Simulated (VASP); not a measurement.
Write the native input for VASP 6.6.1 that does the following.

* Task: single point
* Functional: HSE06
* Potentials or basis: VASP PAW PBE potentials, release 64 (Ba_sv, Te)
* Cutoff: 520 eV
* k mesh: 4 × 4 × 4
* Occupations: gaussian, width 0.01 eV
* Spin: no spin polarisation
* Dipole correction: no
* Grid for exact exchange (PRECFOCK): Normal
* Further INCAR settings: ALGO = Normal; EDIFF = 1e-06; NBANDS = 15
* Share of exact exchange: 0.25
* Screening parameter: 0.2079 1/Å

The system is BaTe.

```xyz
2
Lattice="0.0000 3.5324 3.5324 3.5324 0.0000 3.5324 3.5324 3.5324 0.0000" Properties=species:S:1:pos:R:3 pbc="T T T"
Ba    0.0000    0.0000    0.0000
Te    3.5324    3.5324    3.5324
```

These files were run (other wordings do the same):

POSCAR

```
BaTe
1.0
    0.0000000000      3.5323868345      3.5323868345
    3.5323868345      0.0000000000      3.5323868345
    3.5323868345      3.5323868345      0.0000000000
Ba Te
1 1
Direct
    0.0000000000      0.0000000000      0.0000000000
    0.5000000000      0.5000000000      0.5000000000
```

INCAR.step1

```
SYSTEM = BaTe
ALGO = Normal ; EDIFF = 1E-5
ENCUT = 520 ; GGA = PE
ISIF = 2 ; ISMEAR = 0
LASPH = .True. ; LCHARG = .False.
LREAL = .False. ; LWAVE = .True.
NBANDS = 15 ; NELM = 100
PREC = Accurate ; SIGMA = 0.01
```

INCAR.step2

```
SYSTEM = BaTe
ALGO = Normal ; EDIFF = 1E-6
ENCUT = 520 ; GGA = PE
HFSCREEN = 0.2079 ; ISIF = 2
ISMEAR = 0 ; ISTART = 1
LASPH = .True. ; LCHARG = .False.
LHFCALC = .True. ; LREAL = .False.
LWAVE = .False. ; NBANDS = 15
NELM = 100 ; PREC = Accurate
PRECFOCK = Normal ; SIGMA = 0.01
```

KPOINTS

```
k-points
0
Gamma
  4 4 4
  0 0 0
```

Potentials or basis: VASP PAW PBE potentials, release 64 (Ba_sv, Te).

Run with:

```sh
$ cat potpaw_PBE.64/Ba_sv/POTCAR potpaw_PBE.64/Te/POTCAR > POTCAR
$ cp INCAR.step1 INCAR
$ mpirun -np 1 vasp_std > vasp.out
$ cp INCAR.step2 INCAR
$ mpirun -np 1 vasp_std > vasp.out
```

Results of the run:

```
Pressure               : 0.0 GPa
Band gap on the k mesh : 2.30 eV (least direct gap 2.73 eV)
```

Caveat: the PAW data sets were made with another functional, which shifts forces and pressure a little; spin-orbit coupling is left out, which moves the levels of the heavy elements.

Run time: 12 min on 1 thread of Intel(R) Xeon(R) Platinum 8375C CPU @ 2.90GHz (Ice Lake), with other jobs on the host, peak memory 0.36 GiB.
